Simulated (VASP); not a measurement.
# HfB in VASP: notebook

HfB is run at these levels: PBE, PBEsol; tasks: single point.

Everything below comes from runs of VASP 6.6.1. Logs are shortened: lines on timing, memory, paths and dates and some standing lists are left out, and cuts for length are marked.

### Step 1. The cell of the first run

The cell holds a slab with vacuum, 10 atoms: a = 3.418 Å, b = 3.418 Å, c = 24.668 Å, α = 90.00°, β = 90.00°, γ = 90.00°.

### Step 2. Single point, PBE

INCAR reads:

```
PREC = Accurate
ENCUT = 420
EDIFF = 1E-6
ISMEAR = 0
SIGMA = 0.1
LREAL = False
LASPH = True
NELM = 120
ALGO = Normal
ISIF = 2
LWAVE = False
LCHARG = True
LDIPOL = True
IDIPOL = 3
DIPOL = 0.5 0.5 0.500
GGA = PE
LELF = True
LVHAR = True
LVACPOTAV = True
NBANDS = 44
GGA_COMPAT = False
NELMDL = -8
```

KPOINTS reads:

```
regular mesh
0
Gamma
  10 10 1
```

POSCAR reads:

```
HfB
1.0
    3.4180103421      0.0000000000      0.0000000000
    0.0000000000      3.4180103421      0.0000000000
    0.0000000000      0.0000000000     24.6675931642
Hf B
5 5
Direct
    0.0000000000      0.0000000000      0.3058691257
    0.5000000000      0.5000000000      0.4016555440
    0.0000000000      0.0000000000      0.5000000003
    0.5000000000      0.5000000000      0.5983444565
    0.0000000000      0.0000000000      0.6941308718
    0.5000000000      0.5000000000      0.3043400481
    0.0000000000      0.0000000000      0.4030561495
    0.5000000000      0.5000000000      0.4999999991
    0.0000000000      0.0000000000      0.5969438501
    0.5000000000      0.5000000000      0.6956599549
```

Potentials or basis: VASP PAW PBE potentials, release 64 (Hf_pv, B).

Run with:

```bash
$ cat potpaw_PBE.64/Hf_pv/POTCAR potpaw_PBE.64/B/POTCAR > POTCAR
$ mpirun -np 1 vasp_std > vasp.out
```

OUTCAR:

```text
PREC = Accurate
   ENCUT = 420
   EDIFF = 1E-6
   ISMEAR = 0
   LREAL = False
   LASPH = True
   NELM = 120
   ISIF = 2
   GGA = PE
   NELMDL = -8

 ion  position               nearest neighbor table
   1  0.000  0.000  0.306-   7 2.40   6 2.42   6 2.42   6 2.42   6 2.42   2 3.38   2 3.38   2 3.38
                             2 3.38
   2  0.500  0.500  0.402-   6 2.40   7 2.42   7 2.42   7 2.42   7 2.42   8 2.43   1 3.38   1 3.38
                             1 3.38   1 3.38   3 3.42   3 3.42   3 3.42   3 3.42
   3  0.000  0.000  0.500-   9 2.39   7 2.39   8 2.42   8 2.42   8 2.42   8 2.42   4 3.42   4 3.42
                             4 3.42   4 3.42   2 3.42   2 3.42   2 3.42   2 3.42
   4  0.500  0.500  0.598-  10 2.40   9 2.42   9 2.42   9 2.42   9 2.42   8 2.43   5 3.38   5 3.38
                             5 3.38   5 3.38   3 3.42   3 3.42   3 3.42   3 3.42
   5  0.000  0.000  0.694-   9 2.40  10 2.42  10 2.42  10 2.42  10 2.42   4 3.38   4 3.38   4 3.38
                             4 3.38
   6  0.500  0.500  0.304-   2 2.40   1 2.42   1 2.42   1 2.42   1 2.42
   7  0.000  0.000  0.403-   3 2.39   1 2.40   2 2.42   2 2.42   2 2.42   2 2.42
   8  0.500  0.500  0.500-   3 2.42   3 2.42   3 2.42   3 2.42   2 2.43   4 2.43
   9  0.000  0.000  0.597-   3 2.39   5 2.40   4 2.42   4 2.42   4 2.42   4 2.42
  10  0.500  0.500  0.696-   4 2.40   5 2.42   5 2.42   5 2.42   5 2.42

  LATTYP: Found a simple tetragonal cell.
 ALAT       =     3.4180103421
 C/A-ratio  =     7.2169451509

  Lattice vectors:

 A1 = (   3.4180103421,   0.0000000000,   0.0000000000)
 A2 = (   0.0000000000,   3.4180103421,   0.0000000000)
 A3 = (   0.0000000000,   0.0000000000,  24.6675931642)

Analysis of symmetry for initial positions (statically):
=====================================================================
 Subroutine PRICEL returns:
 Original cell was already a primitive cell.

 Routine SETGRP: Setting up the symmetry group for a
 simple tetragonal supercell.

 Subroutine GETGRP returns: Found 16 space group operations
 (whereof 16 operations were pure point group operations)
 out of a pool of 16 trial point group operations.

The static configuration has the point symmetry D_4h.

Analysis of symmetry for dynamics (positions and initial velocities):
=====================================================================
 Subroutine PRICEL returns:
 Original cell was already a primitive cell.

 Routine SETGRP: Setting up the symmetry group for a
 simple tetragonal supercell.

 Subroutine GETGRP returns: Found 16 space group operations
 (whereof 16 operations were pure point group operations)
 out of a pool of 16 trial point group operations.

The dynamic configuration has the point symmetry D_4h.

 Subroutine INISYM returns: Found 16 space group operations
 (whereof 16 operations are pure point group operations),
 and found     1 'primitive' translations

----------------------------------------------------------------------------------------

                                     Primitive cell

  volume of cell :     288.1864

  direct lattice vectors                    reciprocal lattice vectors
     3.418010342  0.000000000  0.000000000     0.292567868  0.000000000  0.000000000
     0.000000000  3.418010342  0.000000000     0.000000000  0.292567868  0.000000000
     0.000000000  0.000000000 24.667593164     0.000000000  0.000000000  0.040539018

  length of vectors
     3.418010342  3.418010342 24.667593164     0.292567868  0.292567868  0.040539018

  position of ions in fractional coordinates (direct lattice)
     0.000000000  0.000000000  0.305869126
     0.500000000  0.500000000  0.401655544
     0.000000000  0.000000000  0.500000000
     0.500000000  0.500000000  0.598344457
     0.000000000  0.000000000  0.694130872
     0.500000000  0.500000000  0.304340048
     0.000000000  0.000000000  0.403056150
     0.500000000  0.500000000  0.499999999
     0.000000000  0.000000000  0.596943850
     0.500000000  0.500000000  0.695659955

  ion indices of the primitive-cell ions
   primitive index   ion index
                 1           1
                 2           2
                 3           3
                 4           4
                 5           5
                 6           6
                 7           7
                 8           8
                 9           9
                10          10

----------------------------------------------------------------------------------------

 KPOINTS: regular mesh

Automatic generation of k-mesh.
 Grid dimensions read from file:
 generate k-points for:   10   10    1

 Generating k-lattice:

  Cartesian coordinates                     Fractional coordinates (reciprocal lattice)
     0.029256787  0.000000000  0.000000000     0.100000000  0.000000000  0.000000000
     0.000000000  0.029256787  0.000000000     0.000000000  0.100000000  0.000000000
     0.000000000  0.000000000  0.040539018     0.000000000  0.000000000  1.000000000

  Length of vectors
     0.029256787  0.029256787  0.040539018

  Shift w.r.t. Gamma in fractional coordinates (k-lattice)
     0.000000000  0.000000000  0.000000000

 Subroutine IBZKPT returns following result:
 ===========================================

 Found     21 irreducible k-points:

 Following reciprocal coordinates:
            Coordinates               Weight
  0.000000  0.000000  0.000000      1.000000
  0.100000  0.000000  0.000000      4.000000
  0.200000  0.000000  0.000000      4.000000
  0.300000  0.000000  0.000000      4.000000
  0.400000  0.000000  0.000000      4.000000
  0.500000  0.000000  0.000000      2.000000
[... 13 lines left out ...]
  0.500000  0.400000  0.000000      4.000000
  0.500000  0.500000  0.000000      1.000000
   k-points           NKPTS =     21   k-points in BZ     NKDIM =     21   number of bands    NBANDS=     44
   number of dos      NEDOS =    301   number of ions     NIONS =     10
   total plane-waves  NPLWV =  96768
   dimension x,y,z NGX =    24 NGY =   24 NGZ =  168
   dimension x,y,z NGXF=    48 NGYF=   48 NGZF=  336
   ions per type =               5   5
   NGX,Y,Z   is equivalent  to a cutoff of  11.67, 11.67, 11.32 a.u.
   NGXF,Y,Z  is equivalent  to a cutoff of  23.35, 23.35, 22.64 a.u.
 SYSTEM =  unknown system
   PREC   = accura    normal or accurate (medium, high low for compatibility)
   ISTART =      0    job   : 0-new  1-cont  2-samecut
   ICHARG =      2    charge: 1-file 2-atom 10-const
   ISPIN  =      1    spin polarized calculation?
   LNONCOLLINEAR =      F non collinear calculations
   LSORBIT =      F    spin-orbit coupling
   LASPH  =      T    aspherical Exc in radial PAW
   ENCUT  =  420.0 eV  30.87 Ry    5.56 a.u.   5.71  5.71 41.22*2*pi/ulx,y,z
   NELM   =    120;   NELMIN=  2; NELMDL= -8     # of ELM steps
   EDIFF  = 0.1E-05   stopping-criterion for ELM
   LREAL  =      F    real-space projection
[... 7 lines left out ...]
   TEBEG  =    0.0;   TEEND  =   0.0 temperature during run
   PSTRESS=    0.0 pullay stress
   NELECT =      65.0000    total number of electrons
   NUPDOWN=      -1.0000    fix difference up-down
   EMIN   =  10.00;   EMAX   =-10.00  energy-range for DOS
   EFERMI =   0.00;   METHOD = LEGACY
   ISMEAR =     0;   SIGMA  =   0.10  broadening in eV -4-tet -1-fermi 0-gaus
   EFERMI_NEDOS =   21; number of points for ismear=-14 and -15
   IALGO  =     38    algorithm
   IMIX   =      4    mixing-type and parameters
     AMIX     =   0.40;   BMIX     =  1.00
     AMIX_MAG =   1.60;   BMIX_MAG =  1.00
  volume/ion in A,a.u.               =      28.82       194.48
  Fermi-wavevector in a.u.,A,eV,Ry     =   0.996525  1.883159 13.511424  0.993062
  Thomas-Fermi vector in A             =   2.128619
   LORBIT       =      0    0 simple, 1 ext, 2 COOP (PROOUT), +10 PAW based schemes
   GGA     = PE    functional components
   LHFCALC =     F    Hartree Fock is set to
   AEXX    =    0.0000 exact exchange contribution
   IVDW    =     0    specifies the selected vdW correction
   LEPSILON=     F    determine dielectric tensor
   LRPA    =     F    only Hartree local field effects (RPA)
 non-spin polarized calculation
 Gauss-broadening in eV      SIGMA  =   0.10
  energy-cutoff  :      420.00
  volume of cell :      288.19
 maximum number of plane-waves:      5700
 NGX is ok and might be reduce to    24
   NGX = 11   NGY = 11   NGZ = 83

 number of electron      65.0000008 magnetization

 dipolmoment           0.000000      0.000000      0.000000 electrons x Angstroem

 Free energy of the ion-electron system (eV)
  ---------------------------------------------------
  ext. energy  EPLUGINS =         0.00000000
  ---------------------------------------------------
  free energy    TOTEN  =       -84.44432957 eV

  energy without entropy =      -84.41674862  energy(sigma->0) =      -84.43053910

 E-fermi :  -0.0143     XC(G=0):  -6.4630

 val. band max:       -0.0310344820   @ k =   0.4000   0.4000   0.0000
 cond. band min:      -0.0106521918   @ k =   0.5000   0.3000   0.0000
 fundamental gap:      0.0203822902
 Fermi energy:        -0.0142597078

 k-point     1 :       0.0000    0.0000    0.0000
  band No.  band energies     occupation
      1     -30.0969      2.00000
      2     -30.0967      2.00000
      3     -29.6950      2.00000
      4     -29.6950      2.00000
      5     -29.6949      2.00000
      6     -29.6949      2.00000
[... 36 lines left out ...]
     43       3.0853      0.00000
     44       3.6709      0.00000

 k-point     2 :       0.1000    0.0000    0.0000
  band No.  band energies     occupation
      1     -30.0946      2.00000
      2     -30.0945      2.00000
      3     -29.7187      2.00000
      4     -29.7185      2.00000
      5     -29.6920      2.00000
      6     -29.6919      2.00000
[... 885 lines left out ...]
 k-point    21 :       0.5000    0.5000    0.0000
  band No.  band energies     occupation
      1     -30.0431      2.00000
      2     -30.0431      2.00000
      3     -29.8932      2.00000
      4     -29.8932      2.00000
      5     -29.8931      2.00000
      6     -29.8931      2.00000
[... 36 lines left out ...]
     43       5.0413      0.00000
     44       5.5403      0.00000

------------------------ aborting loop because EDIFF is reached ----------------------------------------

  FORCE on cell =-STRESS in cart. coord.  units (eV):
  Direction    XX          YY          ZZ          XY          YZ          ZX
  --------------------------------------------------------------------------------------
  -------------------------------------------------------------------------------------
  Total       -3.3459707     -3.3459707     -0.0631981      0.0000000      0.0000000      0.0000000
  in kB      -18.6019810    -18.6019810     -0.3513510      0.0000000      0.0000000      0.0000000
  external PRESSURE =     -12.5184377 kB  Pullay stress =       0.0000000 kB

 VOLUME and BASIS-vectors are now :
 -----------------------------------------------------------------------------
  energy-cutoff  :      420.00
  volume of cell :      288.19
      direct lattice vectors                 reciprocal lattice vectors
     3.418010342  0.000000000  0.000000000     0.292567868  0.000000000  0.000000000
     0.000000000  3.418010342  0.000000000     0.000000000  0.292567868  0.000000000
     0.000000000  0.000000000 24.667593164     0.000000000  0.000000000  0.040539018

 POSITION                                       TOTAL-FORCE (eV/Angst)
 -----------------------------------------------------------------------------------
      0.00000      0.00000      7.54506        -0.000000     -0.000000      0.022467
      1.70901      1.70901      9.90788        -0.000000     -0.000000     -0.009946
      0.00000      0.00000     12.33380        -0.000000     -0.000000     -0.000000
      1.70901      1.70901     14.75972        -0.000000      0.000000      0.009946
      0.00000      0.00000     17.12254         0.000000      0.000000     -0.022467
      1.70901      1.70901      7.50734        -0.000000     -0.000000     -0.008420
      0.00000      0.00000      9.94243        -0.000000     -0.000000     -0.020115
      1.70901      1.70901     12.33380        -0.000000     -0.000000     -0.000000
      0.00000      0.00000     14.72517        -0.000000     -0.000000      0.020115
      1.70901      1.70901     17.16026         0.000000      0.000000      0.008420
 -----------------------------------------------------------------------------------
    total drift:                                0.000000     -0.000000      0.000023

  FREE ENERGIE OF THE ION-ELECTRON SYSTEM (eV)
  ---------------------------------------------------
  free  energy   TOTEN  =       -84.4443295710 eV

  energy  without entropy=      -84.4167486224  energy(sigma->0) =      -84.43053910

 vacuum level on the upper side and lower side of the slab         4.393         4.393
```

Wall time 15 min (1 thread of Intel Xeon 8259CL, shared host); peak memory 0.38 GiB.

What came out:

* Free energy: -84.4443 eV
* Largest force: 0.022 eV/Å
* Band gap on the k mesh: zero (an odd number of electrons rules out a gap without spin polarisation)

Forces on the atoms (eV/Å):
```
Hf   0.000  0.000  0.022
Hf   0.000  0.000 -0.010
Hf   0.000  0.000  0.000
Hf   0.000  0.000  0.010
Hf   0.000  0.000 -0.022
B    0.000  0.000 -0.008
B    0.000  0.000 -0.020
B    0.000  0.000  0.000
B    0.000  0.000  0.020
B    0.000  0.000  0.008
```

Caveat: spin-orbit coupling is left out, which moves the levels of the heavy elements.

### Step 3. Single point, PBEsol

INCAR reads:

```
ALGO = Normal ; DIPOL = 0.5 0.5 0.500
EDIFF = 1E-6 ; ENCUT = 420
GGA = PS ; GGA_COMPAT = F
IDIPOL = 3 ; ISIF = 2
ISMEAR = 0 ; LASPH = T
LCHARG = T ; LDIPOL = T
LELF = T ; LREAL = F
LVACPOTAV = T ; LVHAR = T
LWAVE = F ; NBANDS = 44
NELM = 120 ; NELMDL = -8
PREC = Accurate ; SIGMA = 0.1
```

KPOINTS reads:

```
k-points
0
Gamma
  10 10 1
```

POSCAR is that of step 2.

Potentials or basis: VASP PAW PBE potentials, release 64 (Hf_pv, B).

Run with:

```bash
$ cat potpaw_PBE.64/Hf_pv/POTCAR potpaw_PBE.64/B/POTCAR > POTCAR
$ mpirun -np 1 vasp_std > vasp.out
```

Run time: 14 min. Hardware: 1 thread of Intel Xeon 8259CL, shared host; peak memory 0.38 GiB.

Results (log left out):

```yaml
Free_energy: -88.7824 eV
Largest_force: 0.241 eV/Å
Band_gap_on_the_k_mesh: zero (an odd number of electrons rules out a gap without spin polarisation)
```

Forces in eV/Å, atoms in the order of the input:
```
Hf   0.000  0.000  0.241
Hf   0.000  0.000 -0.017
Hf   0.000  0.000  0.000
Hf   0.000  0.000  0.017
Hf   0.000  0.000 -0.241
B    0.000  0.000  0.119
B    0.000  0.000 -0.011
B    0.000  0.000  0.000
B    0.000  0.000  0.011
B    0.000  0.000 -0.119
```

Levels at points of the mesh, in eV from the Fermi level:
| k point | band 30 | band 31 | band 32 | band 33 | band 34 | band 35 | band 36 | band 37 |
| --- | --- | --- | --- | --- | --- | --- | --- | --- |
| (0.00, 0.00, 0.00) | 1.41 | 1.41 | 1.42 | 1.42 | 1.68 | 1.68 | 1.69 | 1.73 |
| (0.50, 0.00, 0.00) | -1.06 | -1.02 | -0.97 | -0.96 | -0.90 | -0.77 | 2.80 | 2.86 |
| (0.50, 0.50, 0.00) | -0.50 | 0.47 | 0.47 | 0.54 | 0.54 | 0.56 | 1.09 | 2.08 |

Caveat: the PAW data sets were made with another functional, which shifts forces and pressure a little; spin-orbit coupling is left out, which moves the levels of the heavy elements.
